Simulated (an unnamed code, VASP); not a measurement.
One calculation of CaAu4, two programs

```
Ca Au
1.0
     2.18935   -5.22544    0.00000
     2.18935    5.22544    0.00000
     0.00000    0.00000    6.18423
Ca Au
1 4
Cartesian
  0.0000 0.0000 3.0921
  2.1893 0.0000 4.8831
  2.1893 0.0000 1.3012
  2.1893 1.9094 3.0921
  2.1893 -1.9094 3.0921
```

Alike in both runs: task single point; functional PBE; k mesh 4 × 4 × 4; occupations gaussian, width 0.1 eV; no spin polarisation.

```csv
,VASP,unnamed code
version,VASP 6.6.1,unnamed code
potentials or method,"VASP PAW PBE potentials, release 64 (Ca_sv, Au)","scalar-relativistic, plane waves, PAW"
plane-wave cutoff (eV),520,420
valence electrons in the cell,54,86
```

|  | VASP | unnamed code | unnamed code less VASP |
| --- | --- | --- | --- |
| gap on the k mesh at the Fermi level (eV) | none | none | - |
| pressure (GPa) | 10.8 | 10.9 | +0.03 |
| traceless stress, the component that is largest in VASP (GPa) | -1.96 | -1.94 | +0.019 |
| rms of the force components (eV/Å) | 0.744 | 0.740 | -0.0037 |

Atom by atom the forces differ by 0.004 eV/Å (rms over components). A gap of «none» marks a metal or a gap that the smearing closes. VASP's potentials hold 54 valence electrons a cell and the unnamed code's 86, so a difference there can come from the potentials and not from the codes.

The k mesh is coarse, so the values compare programs but aren't converged. Spin-orbit coupling is off throughout.

How long it took:

- unnamed code: 7.4 s of wall time on 1 thread of an Arm Neoverse V1, started by `dft run input.yaml --threads 1 --pin off --max-ram 2560MiB --backend cpu --events-out ev --progress --plain --runs-dir out`.

Each time is that of a single run on a shared host, so it is rough. A run may also have computed things that aren't shown. The unnamed code was a development build.
